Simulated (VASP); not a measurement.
Here is a VASP 6.6.1 calculation.

Contents of INCAR:

```
PREC = Accurate ; ENCUT = 500
EDIFF = 1E-6 ; ISMEAR = -1
SIGMA = 0.05 ; LREAL = F
LASPH = T ; NELM = 120
ALGO = Normal ; ISIF = 2
LWAVE = F ; LCHARG = F
GGA = CA ; NBANDS = 13
GGA_COMPAT = F
```

The input KPOINTS:

```
Automatic mesh
0
Gamma
  14 14 14
```

POSCAR

```
W
1.0
   -0.0406000000      2.0097000000      2.0097000000
    2.0097000000     -0.0406000000      2.0097000000
    2.0097000000      2.0097000000     -0.0406000000
W
1
Direct
    0.0000000000      0.0000000000      0.0000000000
```

Potentials or basis: VASP PAW LDA potentials, release 64 (W_sv).

The run is started by

```sh
$ cat potpaw_LDA.64/W_sv/POTCAR > POTCAR
$ mpirun -np 1 vasp_std > vasp.out
```

(1) What does it give for the band gap on the k mesh?

(2) Estimate the pressure.

Results:

(1) zero (bands 7 and 8 overlap by 3.68 eV).

(2) -16.1 GPa.

Caveat: the cell differs from its parent crystal (equal xy, yz and zx shear strains of -2 %); the cell stands under tension; spin-orbit coupling is left out, which moves the levels of the heavy elements.

Cost: the LDA single point behind this took 36 s on one MPI rank of Intel Xeon (Emerald Rapids). The host was shared, so the time is rough.
